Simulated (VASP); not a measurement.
# Os: single point with PBE

Crystal: Os.

```
Os
1.0
     2.77081   -1.65241    0.00000
     2.77081    1.65241    0.00000
    -1.54633    0.00000    7.17025
Os
4
Direct
  0.96800 0.60200 0.09970
  0.39800 0.03200 0.40030
  0.03200 0.39800 0.90030
  0.60200 0.96800 0.59970
```

| Item | Value |
| --- | --- |
| Program | VASP 6.6.1 |
| Task | single point |
| Functional | PBE |
| Potentials or basis | VASP PAW PBE potentials, release 64 (Os_sv_GW) |
| Cutoff | 560 eV |
| k mesh | 6 × 6 × 4 |
| Occupations | gaussian, width 0.1 eV |
| Spin | no spin polarisation |
| Dipole correction | no |
| Further INCAR settings | ALGO = Normal; EDIFF = 1e-06; NBANDS = 40 |

```
Pressure               : 362.4 GPa
Largest force          : 144.797 eV/Å
Band gap on the k mesh : zero (bands 32 and 33 overlap by 0.84 eV)
```

Forces on the atoms (eV/Å):
```
Os     7.261   42.519  138.223
Os    -7.261   42.519 -138.223
Os    -7.261  -42.519 -138.223
Os     7.261  -42.519  138.223
```

Stress tensor (GPa, compression positive):
```
  5.20   0.00  52.25
  0.00 101.10   0.00
 52.25   0.00 980.82
```

Levels at points of the mesh, in eV from the Fermi level:
```csv
k point,band 30,band 31,band 32,band 33,band 34,band 35
"(0.00, 0.00, 0.00)",-1.40,-1.06,-0.91,-0.31,-0.04,2.68
"(0.50, 0.00, 0.00)",-2.02,-0.46,-0.23,0.40,0.82,1.25
"(0.50, 0.50, 0.00)",-1.98,-1.73,-0.63,0.11,0.52,1.18
"(0.00, 0.00, 0.50)",-1.59,-0.75,-0.75,0.39,0.39,3.89
"(0.50, 0.00, 0.50)",-2.29,-1.12,-1.01,0.11,0.69,1.14
"(0.50, 0.50, 0.50)",-2.59,-0.10,-0.10,0.55,0.55,2.40
```

Run time: 2 min on 1 thread of AMD EPYC 7R13 Processor (Zen 3) (shared host), peak memory 0.24 GiB.

Caveat: the k points lie up to 0.37 Å⁻¹ apart, too coarse for converged energies and pressures of a metal; atoms lie so close that the PAW spheres overlap strongly, which falsifies energies and pressures; spin-orbit coupling is left out, which moves the levels of the heavy elements; forces of over 1 eV/Å act on the atoms, so gaps and moduli don't describe the material at rest.
